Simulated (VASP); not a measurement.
# GaSb (F-43m) in VASP: single point with PBEsol

Aim: the single point of GaSb with PBEsol.

All numbers are computed with VASP 6.6.1; they aren't measurements. Logs are shortened: lines on timing, memory, paths and dates and some standing lists are left out, and cuts for length are marked.

## 1. The cell of the first run

It takes space group F-43m (No. 216, cubic). The conventional cell has a = 6.111 Å, b = 6.111 Å, c = 6.111 Å, α = 90.00°, β = 90.00°, γ = 90.00°. Ga (site symmetry -43m) has 4 Sb at 2.65 Å within 3.5 Å. Within 3.5 Å of Sb (site symmetry -43m) lie 4 Ga at 2.65 Å.

## 2. Single point, PBEsol

Contents of INCAR:

```
ALGO     = Normal         # electronic algorithm
EDIFF    = 1E-6           # SCF threshold, eV
ENCUT    = 500            # plane-wave cutoff, eV
GGA      = PS             # functional
GGA_COMPAT= F            
ISIF     = 2              # what is computed and relaxed
ISMEAR   = 0              # smearing method
LASPH    = T              # aspherical terms in the spheres
LCHARG   = F              # write CHGCAR
LREAL    = F              # projectors in reciprocal space
LWAVE    = F              # write WAVECAR
NBANDS   = 16             # bands
NELM     = 120            # most SCF steps
PREC     = Accurate       # precision mode
SIGMA    = 0.1            # smearing width, eV
```

Contents of KPOINTS:

```
k-points
0
Gamma
  12 12 12
```

Contents of POSCAR:

```
GaSb
1.0
    0.0000000000      3.0556525791      3.0556525791
    3.0556525791      0.0000000000      3.0556525791
    3.0556525791      3.0556525791      0.0000000000
Ga Sb
1 1
Direct
    0.0000000000      0.0000000000      0.0000000000
    0.2500000000      0.2500000000      0.2500000000
```

Potentials or basis: VASP PAW PBE potentials, release 64 (Ga_d, Sb).

Run with:

```sh
$ cat potpaw_PBE.64/Ga_d/POTCAR potpaw_PBE.64/Sb/POTCAR > POTCAR
$ mpirun -np 1 vasp_std > vasp.out
```

OUTCAR:

```text
EDIFF = 1E-6
   ENCUT = 500
   GGA = PS
   ISIF = 2
   ISMEAR = 0
   LASPH = T
   LREAL = F
   NELM = 120
   PREC = Accurate

 ion  position               nearest neighbor table
   1  0.000  0.000  0.000-   2 2.65   2 2.65   2 2.65   2 2.65
   2  0.250  0.250  0.250-   1 2.65   1 2.65   1 2.65   1 2.65

  LATTYP: Found a face centered cubic cell.
 ALAT       =     6.1113051582

  Lattice vectors:

 A1 = (   0.0000000000,   3.0556525791,   3.0556525791)
 A2 = (   3.0556525791,   0.0000000000,   3.0556525791)
 A3 = (   3.0556525791,   3.0556525791,   0.0000000000)

Analysis of symmetry for initial positions (statically):
=====================================================================
 Subroutine PRICEL returns:
 Original cell was already a primitive cell.

 Routine SETGRP: Setting up the symmetry group for a
 face centered cubic supercell.

 Subroutine GETGRP returns: Found 24 space group operations
 (whereof 24 operations were pure point group operations)
 out of a pool of 48 trial point group operations.

The static configuration has the point symmetry T_d .

Analysis of symmetry for dynamics (positions and initial velocities):
=====================================================================
 Subroutine PRICEL returns:
 Original cell was already a primitive cell.

 Routine SETGRP: Setting up the symmetry group for a
 face centered cubic supercell.

 Subroutine GETGRP returns: Found 24 space group operations
 (whereof 24 operations were pure point group operations)
 out of a pool of 48 trial point group operations.

The dynamic configuration has the point symmetry T_d .

 Subroutine INISYM returns: Found 24 space group operations
 (whereof 24 operations are pure point group operations),
 and found     1 'primitive' translations

----------------------------------------------------------------------------------------

                                     Primitive cell

  volume of cell :      57.0613

  direct lattice vectors                    reciprocal lattice vectors
     0.000000000  3.055652579  3.055652579    -0.163631168  0.163631168  0.163631168
     3.055652579  0.000000000  3.055652579     0.163631168 -0.163631168  0.163631168
     3.055652579  3.055652579  0.000000000     0.163631168  0.163631168 -0.163631168

  length of vectors
     4.321345319  4.321345319  4.321345319     0.283417496  0.283417496  0.283417496

  position of ions in fractional coordinates (direct lattice)
     0.000000000  0.000000000  0.000000000
     0.250000000  0.250000000  0.250000000

  ion indices of the primitive-cell ions
   primitive index   ion index
                 1           1
                 2           2

----------------------------------------------------------------------------------------

 KPOINTS: k-points

Automatic generation of k-mesh.
 Grid dimensions read from file:
 generate k-points for:   12   12   12

 Generating k-lattice:

  Cartesian coordinates                     Fractional coordinates (reciprocal lattice)
    -0.013635931  0.013635931  0.013635931     0.083333333  0.000000000  0.000000000
     0.013635931 -0.013635931  0.013635931     0.000000000  0.083333333  0.000000000
     0.013635931  0.013635931 -0.013635931     0.000000000  0.000000000  0.083333333

  Length of vectors
     0.023618125  0.023618125  0.023618125

  Shift w.r.t. Gamma in fractional coordinates (k-lattice)
     0.000000000  0.000000000  0.000000000

 Subroutine IBZKPT returns following result:
 ===========================================

 Found     72 irreducible k-points:

 Following reciprocal coordinates:
            Coordinates               Weight
  0.000000  0.000000  0.000000      1.000000
  0.083333  0.000000  0.000000      8.000000
  0.166667  0.000000  0.000000      8.000000
  0.250000  0.000000  0.000000      8.000000
  0.333333  0.000000  0.000000      8.000000
  0.416667  0.000000  0.000000      8.000000
[... 16 lines left out ...]
  0.500000  0.166667  0.000000     24.000000
 -0.416667  0.166667  0.000000     24.000000
 [... further k-points ...]
   k-points           NKPTS =     72   k-points in BZ     NKDIM =     72   number of bands    NBANDS=     16
   number of dos      NEDOS =    301   number of ions     NIONS =      2
   total plane-waves  NPLWV =  32768
   dimension x,y,z NGX =    32 NGY =   32 NGZ =   32
   dimension x,y,z NGXF=    64 NGYF=   64 NGZF=   64
   ions per type =               1   1
   NGX,Y,Z   is equivalent  to a cutoff of  12.31, 12.31, 12.31 a.u.
   NGXF,Y,Z  is equivalent  to a cutoff of  24.62, 24.62, 24.62 a.u.
 SYSTEM =  unknown system
   PREC   = accura    normal or accurate (medium, high low for compatibility)
   ISTART =      0    job   : 0-new  1-cont  2-samecut
   ICHARG =      2    charge: 1-file 2-atom 10-const
   ISPIN  =      1    spin polarized calculation?
   LNONCOLLINEAR =      F non collinear calculations
   LSORBIT =      F    spin-orbit coupling
   LASPH  =      T    aspherical Exc in radial PAW
   ENCUT  =  500.0 eV  36.75 Ry    6.06 a.u.   7.88  7.88  7.88*2*pi/ulx,y,z
   NELM   =    120;   NELMIN=  2; NELMDL= -5     # of ELM steps
   EDIFF  = 0.1E-05   stopping-criterion for ELM
   LREAL  =      F    real-space projection
   EDIFFG = 0.1E-04   stopping-criterion for IOM
   NSW    =      0    number of steps for IOM
   IBRION =     -1    ionic relax: 0-MD 1-quasi-New 2-CG
   NFREE  =      0    steps in history (QN), initial steepest desc. (CG)
   ISIF   =      2    stress and relaxation
   ISYM   =      2    0-nonsym 1-usesym 2-fastsym
   POTIM  = 0.5000    time-step for ionic-motion
   TEBEG  =    0.0;   TEEND  =   0.0 temperature during run
   PSTRESS=    0.0 pullay stress
   NELECT =      18.0000    total number of electrons
   NUPDOWN=      -1.0000    fix difference up-down
   EMIN   =  10.00;   EMAX   =-10.00  energy-range for DOS
   EFERMI =   0.00;   METHOD = LEGACY
   ISMEAR =     0;   SIGMA  =   0.10  broadening in eV -4-tet -1-fermi 0-gaus
   EFERMI_NEDOS =   21; number of points for ismear=-14 and -15
   IALGO  =     38    algorithm
   IMIX   =      4    mixing-type and parameters
     AMIX     =   0.40;   BMIX     =  1.00
     AMIX_MAG =   1.60;   BMIX_MAG =  1.00
  volume/ion in A,a.u.               =      28.53       192.53
  Fermi-wavevector in a.u.,A,eV,Ry     =   1.114427  2.105962 16.897727  1.241948
  Thomas-Fermi vector in A             =   2.251022
   LORBIT       =      0    0 simple, 1 ext, 2 COOP (PROOUT), +10 PAW based schemes
   GGA     = PS    functional components
   LHFCALC =     F    Hartree Fock is set to
   AEXX    =    0.0000 exact exchange contribution
   IVDW    =     0    specifies the selected vdW correction
   LEPSILON=     F    determine dielectric tensor
   LRPA    =     F    only Hartree local field effects (RPA)
 non-spin polarized calculation
 Gauss-broadening in eV      SIGMA  =   0.10
  energy-cutoff  :      500.00
  volume of cell :       57.06
 maximum number of plane-waves:      1464
   NGX = 15   NGY = 15   NGZ = 15

 number of electron      17.9999985 magnetization

 Free energy of the ion-electron system (eV)
  ---------------------------------------------------
  ext. energy  EPLUGINS =         0.00000000
  ---------------------------------------------------
  free energy    TOTEN  =        -8.15500738 eV

  energy without entropy =       -8.15488090  energy(sigma->0) =       -8.15494414

 E-fermi :   4.8222     XC(G=0):  -9.2814

 val. band max:        4.7776958971   @ k =   0.0000   0.0000   0.0000
 cond. band min:       5.1175482472   @ k =   0.5000   0.0000   0.0000
 fundamental gap:      0.3398523502
 Fermi energy:         4.8221816274

 k-point     1 :       0.0000    0.0000    0.0000
  band No.  band energies     occupation
      1     -10.2392      2.00000
      2     -10.2392      2.00000
      3     -10.2392      2.00000
      4     -10.1883      2.00000
      5     -10.1883      2.00000
      6      -6.7632      2.00000
[... 8 lines left out ...]
     15      13.3705      0.00000
     16      13.3705      0.00000

 k-point     2 :       0.0833    0.0000    0.0000
  band No.  band energies     occupation
      1     -10.2412      2.00000
      2     -10.2383      2.00000
      3     -10.2383      2.00000
      4     -10.1884      2.00000
      5     -10.1884      2.00000
      6      -6.6912      2.00000
[... 8 lines left out ...]
     15      12.8191      0.00000
     16      12.8191      0.00000

 k-point     3 :       0.1667    0.0000    0.0000
  band No.  band energies     occupation
      1     -10.2466      2.00000
      2     -10.2361      2.00000
      3     -10.2361      2.00000
      4     -10.1886      2.00000
      5     -10.1886      2.00000
      6      -6.4793      2.00000
[... 8 lines left out ...]
     15      12.3332      0.00000
     16      12.3332      0.00000

 k-point     4 :       0.2500    0.0000    0.0000
  band No.  band energies     occupation
      1     -10.2538      2.00000
      2     -10.2332      2.00000
      3     -10.2332      2.00000
      4     -10.1887      2.00000
      5     -10.1887      2.00000
      6      -6.1432      2.00000
[... 8 lines left out ...]
     15      12.3114      0.00000
     16      12.3114      0.00000

 k-point     5 :       0.3333    0.0000    0.0000
  band No.  band energies     occupation
      1     -10.2610      2.00000
      2     -10.2305      2.00000
      3     -10.2305      2.00000
      4     -10.1886      2.00000
      5     -10.1886      2.00000
      6      -5.7219      2.00000
[... 8 lines left out ...]
     15      12.8404      0.00000
     16      12.8404      0.00000

 k-point     6 :       0.4167    0.0000    0.0000
  band No.  band energies     occupation
      1     -10.2662      2.00000
      2     -10.2288      2.00000
      3     -10.2288      2.00000
      4     -10.1882      2.00000
      5     -10.1882      2.00000
      6      -5.3131      2.00000
[... 8 lines left out ...]
     15      13.7887      0.00000
     16      13.7887      0.00000

 k-point     7 :       0.5000    0.0000    0.0000
  band No.  band energies     occupation
      1     -10.2680      2.00000
      2     -10.2282      2.00000
      3     -10.2282      2.00000
      4     -10.1880      2.00000
      5     -10.1880      2.00000
      6      -5.1239      2.00000
[... 8 lines left out ...]
     15      14.6302      0.00000
     16      14.6302      0.00000

 k-point     8 :       0.0833    0.0833    0.0000
  band No.  band energies     occupation
      1     -10.2428      2.00000
      2     -10.2376      2.00000
      3     -10.2376      2.00000
      4     -10.1889      2.00000
      5     -10.1880      2.00000
      6      -6.6670      2.00000
[... 8 lines left out ...]
     15      12.1368      0.00000
     16      13.4598      0.00000

 k-point     9 :       0.1667    0.0833    0.0000
  band No.  band energies     occupation
      1     -10.2474      2.00000
      2     -10.2357      2.00000
      3     -10.2353      2.00000
      4     -10.1896      2.00000
      5     -10.1879      2.00000
      6      -6.5013      2.00000
[... 8 lines left out ...]
     15      11.7528      0.00000
     16      13.1189      0.00000
[... 172 lines left out ...]
 k-point    19 :       0.1667    0.1667    0.0000
  band No.  band energies     occupation
      1     -10.2521      2.00000
      2     -10.2330      2.00000
      3     -10.2330      2.00000
      4     -10.1908      2.00000
      5     -10.1873      2.00000
      6      -6.3825      2.00000
[... 8 lines left out ...]
     15      12.1934      0.00000
     16      13.7277      0.00000

 k-point    20 :       0.2500    0.1667    0.0000
  band No.  band energies     occupation
      1     -10.2580      2.00000
      2     -10.2304      2.00000
      3     -10.2300      2.00000
      4     -10.1920      2.00000
      5     -10.1869      2.00000
      6      -6.1301      2.00000
[... 8 lines left out ...]
     15      12.9889      0.00000
     16      13.6862      0.00000

 k-point    21 :       0.3333    0.1667    0.0000
  band No.  band energies     occupation
      1     -10.2639      2.00000
      2     -10.2282      2.00000
      3     -10.2271      2.00000
      4     -10.1925      2.00000
      5     -10.1867      2.00000
      6      -5.7657      2.00000
[... 8 lines left out ...]
     15      13.3700      0.00000
     16      13.9258      0.00000

 k-point    22 :       0.4167    0.1667    0.0000
  band No.  band energies     occupation
      1     -10.2685      2.00000
      2     -10.2267      2.00000
      3     -10.2251      2.00000
      4     -10.1922      2.00000
      5     -10.1868      2.00000
      6      -5.3420      2.00000
[... 8 lines left out ...]
     15      13.9335      0.00000
     16      14.6284      0.00000

 k-point    23 :       0.5000    0.1667    0.0000
  band No.  band energies     occupation
      1     -10.2711      2.00000
      2     -10.2259      2.00000
      3     -10.2244      2.00000
      4     -10.1912      2.00000
      5     -10.1874      2.00000
      6      -4.9891      2.00000
[... 8 lines left out ...]
     15      14.4737      0.00000
     16      14.6832      0.00000

 k-point    24 :      -0.4167    0.1667    0.0000
  band No.  band energies     occupation
      1     -10.2710      2.00000
      2     -10.2259      2.00000
      3     -10.2249      2.00000
      4     -10.1900      2.00000
      5     -10.1884      2.00000
      6      -4.9306      2.00000
[... 8 lines left out ...]
     15      13.4262      0.00000
     16      13.8178      0.00000

 [... further k-points ...]

------------------------ aborting loop because EDIFF is reached ----------------------------------------

  FORCE on cell =-STRESS in cart. coord.  units (eV):
  Direction    XX          YY          ZZ          XY          YZ          ZX
  --------------------------------------------------------------------------------------
  -------------------------------------------------------------------------------------
  Total        0.0327742      0.0327742      0.0327742      0.0000000      0.0000000      0.0000000
  in kB        0.9202402      0.9202402      0.9202402      0.0000000      0.0000000      0.0000000
  external PRESSURE =       0.9202402 kB  Pullay stress =       0.0000000 kB

 VOLUME and BASIS-vectors are now :
 -----------------------------------------------------------------------------
  energy-cutoff  :      500.00
  volume of cell :       57.06
      direct lattice vectors                 reciprocal lattice vectors
     0.000000000  3.055652579  3.055652579    -0.163631168  0.163631168  0.163631168
     3.055652579  0.000000000  3.055652579     0.163631168 -0.163631168  0.163631168
     3.055652579  3.055652579  0.000000000     0.163631168  0.163631168 -0.163631168

 POSITION                                       TOTAL-FORCE (eV/Angst)
 -----------------------------------------------------------------------------------
      0.00000      0.00000      0.00000         0.000000     -0.000000      0.000000
      1.52783      1.52783      1.52783        -0.000000      0.000000     -0.000000
 -----------------------------------------------------------------------------------
    total drift:                                0.000000      0.000000      0.000000

  FREE ENERGIE OF THE ION-ELECTRON SYSTEM (eV)
  ---------------------------------------------------
  free  energy   TOTEN  =        -8.1550073848 eV

  energy  without entropy=       -8.1548809036  energy(sigma->0) =       -8.15494414
```

It took 56 s on 1 thread of AMD EPYC (Zen 4), shared host; peak memory 0.19 GiB.

What came out:

* Free energy: -8.1550 eV
* Pressure: 0.1 GPa
* Band gap on the k mesh: 0.01 eV

Levels at points of the mesh, in eV from the valence-band top:
| k point | band 7 | band 8 | band 9 | band 10 | band 11 | band 12 |
| --- | --- | --- | --- | --- | --- | --- |
| (0.00, 0.00, 0.00) | 0.00 | 0.00 | 0.00 | 0.01 | 2.76 | 2.76 |
| (0.50, 0.00, 0.00) | -6.41 | -1.16 | -1.16 | 0.35 | 3.72 | 3.72 |
| (0.50, 0.50, 0.00) | -6.85 | -2.60 | -2.60 | 0.84 | 1.15 | 8.69 |

Caveat: the smearing spreads over this small gap; semilocal functionals underestimate gaps, and a narrow one can read as zero; the PAW data sets were made with another functional, which shifts forces and pressure a little; spin-orbit coupling is left out, which moves the levels of the heavy elements. A k mesh can miss the band edges.

The gap in the log of VASP goes by the Fermi energy; the results here count the filled bands.